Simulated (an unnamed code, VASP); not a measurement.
# GaAs: VASP beside the unnamed code

Contents of POSCAR:

```
GaAs
1.0
    0.0000000000      2.8834562447      2.8834562447
    2.8834562447      0.0000000000      2.8834562447
    2.8834562447      2.8834562447      0.0000000000
Ga As
1 1
Direct
    0.0000000000      0.0000000000      0.0000000000
    0.5000000000      0.5000000000      0.5000000000
```

File INCAR.step1:

```
SYSTEM = GaAs
ALGO = Normal
EDIFF = 1E-4
ENCUT = 600
GGA = PE
ISMEAR = 0
LASPH = .True.
LCHARG = .False.
LREAL = .False.
LWAVE = .True.
NELM = 80
PREC = Accurate
SIGMA = 0.1
```

File INCAR.step2:

```
SYSTEM = GaAs
ALGO = Normal
EDIFF = 1E-6
EDIFFG = -0.04
ENCUT = 600
IBRION = 2
ISIF = 3
ISMEAR = 0
ISTART = 1
LASPH = .True.
LCHARG = .False.
LMIXTAU = .True.
LREAL = .False.
LWAVE = .False.
METAGGA = R2SCAN
NELM = 80
NSW = 90
PREC = Accurate
SIGMA = 0.1
```

Contents of KPOINTS:

```
k-points
0
Gamma
  6 6 6
  0 0 0
```

Input for the unnamed code:

```yaml
crystal:
  lattice:
    - [0.0, 2.8834562447, 2.8834562447]
    - [2.8834562447, 0.0, 2.8834562447]
    - [2.8834562447, 2.8834562447, 0.0]
  atoms:
    - { symbol: Ga, position: [0.0, 0.0, 0.0] }
    - { symbol: As, position: [0.5, 0.5, 0.5] }
basis:
  ecutwfc: 500
kpoints:
  mp_grid: { grid: [6, 6, 6] }
hamiltonian:
  xc: r2scan
scf:
  occupations: { method: gaussian, width: 0.1 }
  lower_state_search: "off"
output:
  forces: true
  stress: true
  eigenvalues: true
relax:
  adjacent_minimum: "off"
  f_tol: 0.04
  max_steps: 70
  cell: { stress_tol: 0.4 }
```

Alike in both runs: task relaxation of cell and atoms; functional r2SCAN; k mesh 6 × 6 × 6; occupations gaussian, width 0.1 eV; no spin polarisation.

```csv
,VASP,unnamed code
version,VASP 6.6.1,unnamed code
potentials or method,"VASP PAW PBE potentials, release 64 (Ga_d, As), cutoff 600 eV","scalar-relativistic, plane waves, PAW"
valence electrons in the cell,18,28
```

|  | VASP | unnamed code | unnamed code less VASP |
| --- | --- | --- | --- |
| gap on the k mesh at the Fermi level, each at its own relaxed structure (eV) | none | none | - |
| relaxed volume (Å³/atom) | 18.88 | 18.87 | -0.002 |
| relaxed length of the cell vector where the two differ most in proportion (Å) | 3.765 | 3.765 | -0.0001 |

VASP's potentials were made for PBE, not for r2SCAN. A gap of «none» marks a metal or a gap that the smearing closes. VASP's potentials hold 18 valence electrons a cell and the unnamed code's 28, so a difference there can come from the potentials and not from the codes.

Noted on VASP's run: the volume moved by over 15 %.

Cost of the runs:

|  | VASP | unnamed code |
| --- | --- | --- |
| wall time | not given | 16 s |
| run on | 1 core | 1 thread |
| processor | AMD EPYC 9R45 (Zen 5) | Arm Neoverse V2 |
| launch command | `mpirun -np 1 vasp_std > vasp.out` | `dft run input.yaml --threads 1 --pin off --max-ram 3072MiB --backend cpu --events-out ev --progress --plain --runs-dir out` |

Each run was timed once on a host shared with other jobs, which can slow it. The unnamed code's time covers its whole relaxation, of 6 steps. The unnamed code was a development build. These times show the scale of the cost.
